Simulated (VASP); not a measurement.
# AlNi (Pm-3m) in VASP: single point with PBE

Aim: the single point of AlNi with PBE.

All numbers are computed with VASP 6.6.1; they aren't measurements. Logs are shortened: lines on timing, memory, paths and dates and some standing lists are left out, and cuts for length are marked.

### 1 The cell of the first run

It takes space group Pm-3m (No. 221, cubic). Conventional cell: a = 2.860 Å, b = 2.860 Å, c = 2.860 Å, α = 90.00°, β = 90.00°, γ = 90.00°. Ni (site symmetry m-3m) has 8 Al at 2.48 Å and 6 Ni at 2.86 Å within 3.3 Å. Within 3.3 Å of Al (site symmetry m-3m) lie 8 Ni at 2.48 Å and 6 Al at 2.86 Å.

### 2 Single point, PBE

File INCAR:

```
ALGO = Normal
EDIFF = 1E-6
ENCUT = 600
GGA = PE
GGA_COMPAT = F
ISIF = 2
ISMEAR = 0
LASPH = T
LCHARG = F
LREAL = F
LWAVE = F
NBANDS = 14
NELM = 120
PREC = Accurate
SIGMA = 0.1
```

File KPOINTS:

```
k-points
0
Gamma
  14 14 14
```

File POSCAR:

```
AlNi
1.0
    2.8600000000      0.0000000000      0.0000000000
    0.0000000000      2.8600000000      0.0000000000
    0.0000000000      0.0000000000      2.8600000000
Ni Al
1 1
Direct
    0.0000000000      0.0000000000      0.0000000000
    0.5000000000      0.5000000000      0.5000000000
```

Potentials or basis: VASP PAW PBE potentials, release 64 (Ni, Al).

Command:

```console
$ cat potpaw_PBE.64/Ni/POTCAR potpaw_PBE.64/Al/POTCAR > POTCAR
$ mpirun -np 1 vasp_std > vasp.out
```

OUTCAR:

```text
EDIFF = 1E-6
   ENCUT = 600
   GGA = PE
   ISIF = 2
   ISMEAR = 0
   LASPH = T
   LREAL = F
   NELM = 120
   PREC = Accurate

 ion  position               nearest neighbor table
   1  0.000  0.000  0.000-   2 2.48   2 2.48   2 2.48   2 2.48   2 2.48   2 2.48   2 2.48   2 2.48

   2  0.500  0.500  0.500-   1 2.48   1 2.48   1 2.48   1 2.48   1 2.48   1 2.48   1 2.48   1 2.48

  LATTYP: Found a simple cubic cell.
 ALAT       =     2.8600000000

  Lattice vectors:

 A1 = (   2.8600000000,   0.0000000000,   0.0000000000)
 A2 = (   0.0000000000,   2.8600000000,   0.0000000000)
 A3 = (   0.0000000000,   0.0000000000,   2.8600000000)

Analysis of symmetry for initial positions (statically):
=====================================================================
 Subroutine PRICEL returns:
 Original cell was already a primitive cell.

 Routine SETGRP: Setting up the symmetry group for a
 simple cubic supercell.

 Subroutine GETGRP returns: Found 48 space group operations
 (whereof 48 operations were pure point group operations)
 out of a pool of 48 trial point group operations.

The static configuration has the point symmetry O_h .

Analysis of symmetry for dynamics (positions and initial velocities):
=====================================================================
 Subroutine PRICEL returns:
 Original cell was already a primitive cell.

 Routine SETGRP: Setting up the symmetry group for a
 simple cubic supercell.

 Subroutine GETGRP returns: Found 48 space group operations
 (whereof 48 operations were pure point group operations)
 out of a pool of 48 trial point group operations.

The dynamic configuration has the point symmetry O_h .

 Subroutine INISYM returns: Found 48 space group operations
 (whereof 48 operations are pure point group operations),
 and found     1 'primitive' translations

----------------------------------------------------------------------------------------

                                     Primitive cell

  volume of cell :      23.3937

  direct lattice vectors                    reciprocal lattice vectors
     2.860000000  0.000000000  0.000000000     0.349650350  0.000000000  0.000000000
     0.000000000  2.860000000  0.000000000     0.000000000  0.349650350  0.000000000
     0.000000000  0.000000000  2.860000000     0.000000000  0.000000000  0.349650350

  length of vectors
     2.860000000  2.860000000  2.860000000     0.349650350  0.349650350  0.349650350

  position of ions in fractional coordinates (direct lattice)
     0.000000000  0.000000000  0.000000000
     0.500000000  0.500000000  0.500000000

  ion indices of the primitive-cell ions
   primitive index   ion index
                 1           1
                 2           2

----------------------------------------------------------------------------------------

 KPOINTS: k-points

Automatic generation of k-mesh.
 Grid dimensions read from file:
 generate k-points for:   14   14   14

 Generating k-lattice:

  Cartesian coordinates                     Fractional coordinates (reciprocal lattice)
     0.024975025  0.000000000  0.000000000     0.071428571  0.000000000  0.000000000
     0.000000000  0.024975025  0.000000000     0.000000000  0.071428571  0.000000000
     0.000000000  0.000000000  0.024975025     0.000000000  0.000000000  0.071428571

  Length of vectors
     0.024975025  0.024975025  0.024975025

  Shift w.r.t. Gamma in fractional coordinates (k-lattice)
     0.000000000  0.000000000  0.000000000

 Subroutine IBZKPT returns following result:
 ===========================================

 Found    120 irreducible k-points:

 Following reciprocal coordinates:
            Coordinates               Weight
  0.000000  0.000000  0.000000      1.000000
  0.071429  0.000000  0.000000      6.000000
  0.142857  0.000000  0.000000      6.000000
  0.214286  0.000000  0.000000      6.000000
  0.285714  0.000000  0.000000      6.000000
  0.357143  0.000000  0.000000      6.000000
[... 16 lines left out ...]
  0.285714  0.214286  0.000000     24.000000
  0.357143  0.214286  0.000000     24.000000
 [... further k-points ...]
   k-points           NKPTS =    120   k-points in BZ     NKDIM =    120   number of bands    NBANDS=     14
   number of dos      NEDOS =    301   number of ions     NIONS =      2
   total plane-waves  NPLWV =  13824
   dimension x,y,z NGX =    24 NGY =   24 NGZ =   24
   dimension x,y,z NGXF=    48 NGYF=   48 NGZF=   48
   ions per type =               1   1
   NGX,Y,Z   is equivalent  to a cutoff of  13.95, 13.95, 13.95 a.u.
   NGXF,Y,Z  is equivalent  to a cutoff of  27.90, 27.90, 27.90 a.u.
 SYSTEM =  unknown system
   PREC   = accura    normal or accurate (medium, high low for compatibility)
   ISTART =      0    job   : 0-new  1-cont  2-samecut
   ICHARG =      2    charge: 1-file 2-atom 10-const
   ISPIN  =      1    spin polarized calculation?
   LNONCOLLINEAR =      F non collinear calculations
   LSORBIT =      F    spin-orbit coupling
   LASPH  =      T    aspherical Exc in radial PAW
   ENCUT  =  600.0 eV  44.10 Ry    6.64 a.u.   5.71  5.71  5.71*2*pi/ulx,y,z
   NELM   =    120;   NELMIN=  2; NELMDL= -5     # of ELM steps
   EDIFF  = 0.1E-05   stopping-criterion for ELM
   LREAL  =      F    real-space projection
   EDIFFG = 0.1E-04   stopping-criterion for IOM
   NSW    =      0    number of steps for IOM
   IBRION =     -1    ionic relax: 0-MD 1-quasi-New 2-CG
   NFREE  =      0    steps in history (QN), initial steepest desc. (CG)
   ISIF   =      2    stress and relaxation
   ISYM   =      2    0-nonsym 1-usesym 2-fastsym
   POTIM  = 0.5000    time-step for ionic-motion
   TEBEG  =    0.0;   TEEND  =   0.0 temperature during run
   PSTRESS=    0.0 pullay stress
   NELECT =      13.0000    total number of electrons
   NUPDOWN=      -1.0000    fix difference up-down
   EMIN   =  10.00;   EMAX   =-10.00  energy-range for DOS
   EFERMI =   0.00;   METHOD = LEGACY
   ISMEAR =     0;   SIGMA  =   0.10  broadening in eV -4-tet -1-fermi 0-gaus
   EFERMI_NEDOS =   21; number of points for ismear=-14 and -15
   IALGO  =     38    algorithm
   IMIX   =      4    mixing-type and parameters
     AMIX     =   0.40;   BMIX     =  1.00
     AMIX_MAG =   1.60;   BMIX_MAG =  1.00
  volume/ion in A,a.u.               =      11.70        78.93
  Fermi-wavevector in a.u.,A,eV,Ry     =   1.345932  2.543443 24.647417  1.811534
  Thomas-Fermi vector in A             =   2.473805
   LORBIT       =      0    0 simple, 1 ext, 2 COOP (PROOUT), +10 PAW based schemes
   GGA     = PE    functional components
   LHFCALC =     F    Hartree Fock is set to
   AEXX    =    0.0000 exact exchange contribution
   IVDW    =     0    specifies the selected vdW correction
   LEPSILON=     F    determine dielectric tensor
   LRPA    =     F    only Hartree local field effects (RPA)
 non-spin polarized calculation
 Gauss-broadening in eV      SIGMA  =   0.10
  energy-cutoff  :      600.00
  volume of cell :       23.39
 maximum number of plane-waves:       804
 NGX is ok and might be reduce to    24

 number of electron      13.0000010 magnetization

 Free energy of the ion-electron system (eV)
  ---------------------------------------------------
  ext. energy  EPLUGINS =         0.00000000
  ---------------------------------------------------
  free energy    TOTEN  =       -10.52450359 eV

  energy without entropy =      -10.51943178  energy(sigma->0) =      -10.52196768

 E-fermi :  10.2879     XC(G=0): -12.1541

 val. band max:       10.2796310183   @ k =   0.3571   0.2143   0.0714
 cond. band min:      10.2885528814   @ k =   0.3571   0.1429   0.1429
 fundamental gap:      0.0089218631
 Fermi energy:        10.2878556347

 k-point     1 :       0.0000    0.0000    0.0000
  band No.  band energies     occupation
      1      -0.9804      2.00000
      2       6.9862      2.00000
      3       6.9862      2.00000
      4       8.7320      2.00000
      5       8.7320      2.00000
      6       8.7320      2.00000
      7      15.9127      0.00000
      8      15.9127      0.00000
      9      15.9127      0.00000
     10      18.5150      0.00000
     11      18.5150      0.00000
     12      24.4588      0.00000
     13      31.5036      0.00000
     14      31.5036      0.00000

 k-point     2 :       0.0714    0.0000    0.0000
  band No.  band energies     occupation
      1      -0.8849      2.00000
      2       6.9795      2.00000
      3       7.0091      2.00000
      4       8.6900      2.00000
      5       8.6900      2.00000
      6       8.7365      2.00000
      7      14.9166      0.00000
      8      16.0389      0.00000
      9      16.0389      0.00000
     10      18.5190      0.00000
     11      19.4197      0.00000
     12      24.7876      0.00000
     13      30.4249      0.00000
     14      30.4249      0.00000

 k-point     3 :       0.1429    0.0000    0.0000
  band No.  band energies     occupation
      1      -0.5999      2.00000
      2       6.9351      2.00000
      3       7.0739      2.00000
      4       8.5765      2.00000
      5       8.5765      2.00000
      6       8.7491      2.00000
      7      13.2982      0.00000
      8      16.4056      0.00000
      9      16.4056      0.00000
     10      18.5309      0.00000
     11      20.7192      0.00000
     12      25.8335      0.00000
     13      28.6722      0.00000
     14      28.6722      0.00000
[... 324 lines left out ...]
 k-point    23 :       0.2857    0.2143    0.0000
  band No.  band energies     occupation
      1       1.3206      2.00000
      2       6.6606      2.00000
      3       7.2062      2.00000
      4       7.9784      2.00000
      5       8.3125      2.00000
      6       8.5144      2.00000
      7      11.0319      0.00000
      8      13.4960      0.00000
      9      18.7354      0.00000
     10      19.3076      0.00000
     11      22.0692      0.00000
     12      25.8379      0.00000
     13      26.3581      0.00000
     14      27.9097      0.00000

 k-point    24 :       0.3571    0.2143    0.0000
  band No.  band energies     occupation
      1       2.0988      2.00000
      2       5.9853      2.00000
      3       7.3810      2.00000
      4       7.9319      2.00000
      5       8.1884      2.00000
      6       8.5349      2.00000
      7      10.2152      1.69608
      8      14.1319      0.00000
      9      18.2401      0.00000
     10      19.6117      0.00000
     11      22.0351      0.00000
     12      24.3617      0.00000
     13      26.6272      0.00000
     14      28.1587      0.00000

 [... further k-points ...]

------------------------ aborting loop because EDIFF is reached ----------------------------------------

  FORCE on cell =-STRESS in cart. coord.  units (eV):
  Direction    XX          YY          ZZ          XY          YZ          ZX
  --------------------------------------------------------------------------------------
  -------------------------------------------------------------------------------------
  Total        0.8551418      0.8551418      0.8551418     -0.0000000      0.0000000     -0.0000000
  in kB       58.5666790     58.5666790     58.5666790     -0.0000000      0.0000000     -0.0000000
  external PRESSURE =      58.5666790 kB  Pullay stress =       0.0000000 kB

 VOLUME and BASIS-vectors are now :
 -----------------------------------------------------------------------------
  energy-cutoff  :      600.00
  volume of cell :       23.39
      direct lattice vectors                 reciprocal lattice vectors
     2.860000000  0.000000000  0.000000000     0.349650350  0.000000000  0.000000000
     0.000000000  2.860000000  0.000000000     0.000000000  0.349650350  0.000000000
     0.000000000  0.000000000  2.860000000     0.000000000  0.000000000  0.349650350

 POSITION                                       TOTAL-FORCE (eV/Angst)
 -----------------------------------------------------------------------------------
      0.00000      0.00000      0.00000         0.000000      0.000000      0.000000
      1.43000      1.43000      1.43000         0.000000      0.000000      0.000000
 -----------------------------------------------------------------------------------
    total drift:                                0.000000      0.000000      0.000000

  FREE ENERGIE OF THE ION-ELECTRON SYSTEM (eV)
  ---------------------------------------------------
  free  energy   TOTEN  =       -10.5245035897 eV

  energy  without entropy=      -10.5194317756  energy(sigma->0) =      -10.52196768
```

Wall time 16 s (1 thread of Intel Xeon 8481C, shared host); peak memory 0.17 GiB.

Results:

| Item | Value |
| --- | --- |
| Free energy | -10.5245 eV |
| Pressure | 5.9 GPa |
| Band gap on the k mesh | zero (an odd number of electrons rules out a gap without spin polarisation) |

Levels at points of the mesh, in eV from the Fermi level:
```csv
k point,band 3,band 4,band 5,band 6,band 7,band 8,band 9,band 10,band 11,band 12
"(0.00, 0.00, 0.00)",-3.30,-1.56,-1.56,-1.56,5.62,5.62,5.62,8.23,8.23,14.17
"(0.50, 0.00, 0.00)",-2.81,-2.28,-2.28,-1.46,-0.63,8.34,10.16,10.16,11.13,11.13
"(0.50, 0.50, 0.00)",-2.92,-2.92,-2.11,-2.11,-1.01,1.55,2.60,12.55,15.34,15.34
"(0.50, 0.50, 0.50)",-4.18,-0.98,-0.98,2.02,2.02,2.02,3.92,4.57,4.57,4.57
```

Caveat: the cell stands under pressure. Spin polarisation is off, so any magnetic state and its effect on volume and gap are missing.
